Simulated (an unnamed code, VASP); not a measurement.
# Two plane-wave programs on ZnSe

Contents of POSCAR:

```
ZnSe
1.0
   -0.1196111986      2.8261063131      2.8261063131
    2.8261063131     -0.1196111986      2.8261063131
    2.8261063131      2.8261063131     -0.1196111986
Zn Se
1 1
Direct
   -0.0031870369     -0.0031870369     -0.0031870369
    0.2531870369      0.2531870369      0.2531870369
```

The input INCAR.step1:

```
SYSTEM = ZnSe
PREC = Accurate ; ENCUT = 520
ISMEAR = -1 ; SIGMA = 0.02
LREAL = .FALSE. ; LASPH = .TRUE.
NELM = 150 ; MAGMOM = 0 0 0 0 0 0
LSORBIT = .TRUE. ; GGA_COMPAT = .FALSE.
NBANDS = 30 ; GGA = PE
ALGO = Normal ; EDIFF = 1E-4
LWAVE = .TRUE. ; LCHARG = .FALSE.
```

INCAR.step2

```
SYSTEM = ZnSe
PREC = Accurate ; ENCUT = 520
EDIFF = 1E-6 ; ISMEAR = -1
SIGMA = 0.02 ; LREAL = .FALSE.
LASPH = .TRUE. ; NELM = 150
ALGO = Normal ; ISIF = 2
LWAVE = .FALSE. ; LCHARG = .FALSE.
MAGMOM = 0 0 0 0 0 0 ; LORBIT = 11
LSORBIT = .TRUE. ; GGA_COMPAT = .FALSE.
LORBMOM = .TRUE. ; METAGGA = R2SCAN
LMIXTAU = .TRUE. ; NBANDS = 30
ISTART = 1
```

Contents of KPOINTS:

```
regular mesh
0
G
  8 8 8
  0 0 0
```

Input for the unnamed code:

```yaml
crystal:
  lattice:
    - [-0.1196111986, 2.8261063131, 2.8261063131]
    - [2.8261063131, -0.1196111986, 2.8261063131]
    - [2.8261063131, 2.8261063131, -0.1196111986]
  atoms:
    - { symbol: Zn, position: [-0.0031870369, -0.0031870369, -0.0031870369] }
    - { symbol: Se, position: [0.2531870369, 0.2531870369, 0.2531870369] }
kpoints:
  mp_grid: { grid: [8, 8, 8] }
  band_path:
    path:
      - [0.0, 0.0, 0.0]
      - [-0.5, -0.5, 0.0]
      - [-0.375, -0.375, 0.25]
      - [-0.375, 0.0, 0.375]
      - [0.0, 0.0, 0.5]
      - [-0.5, -0.25, 0.25]
    npoints: 1
hamiltonian:
  xc: r2scan
scf:
  occupations: { method: fermi_dirac, width: 0.02 }
  n_extra_bands: 8
magnetization:
  noncollinear: true
  spin_orbit: true
output:
  forces: true
  stress: true
  eigenvalues: true
```

Change from the starting cell: epitaxial_111 strain +4.0%.

Alike in both runs: task single point; functional r2SCAN; k mesh 8 × 8 × 8; occupations fermi-dirac, width 0.02 eV; non-collinear spin, spin-orbit coupling.

|  | VASP | unnamed code |
| --- | --- | --- |
| version | VASP 6.6.1 | unnamed code |
| potentials or method | VASP PAW PBE potentials, release 64 (Zn, Se) | plane waves, PAW |
| plane-wave cutoff (eV) | 520 | 500 |
| valence electrons in the cell | 18 | 28 |

|  | VASP | unnamed code | unnamed code less VASP |
| --- | --- | --- | --- |
| pressure (GPa) | -3.0 | -3.1 | -0.09 |
| traceless stress, the component that is largest in VASP (GPa) | 1.57 | 1.56 | -0.014 |

VASP's potentials were made for PBE, not for r2SCAN. With one functional, cell and mesh, what is left measures potentials, basis and numerics. VASP's potentials hold 18 valence electrons a cell and the unnamed code's 28, so a difference there can come from the potentials and not from the codes.

Time and hardware:

- unnamed code: 5.7 s of wall time on 1 NVIDIA H100 GPU, with 2 threads of an AMD EPYC 7R13 (Zen 3).

Each run was timed once on a host shared with other jobs, which can slow it. A run may also have computed things that aren't shown. The unnamed code was a development build. These times show the scale of the cost.
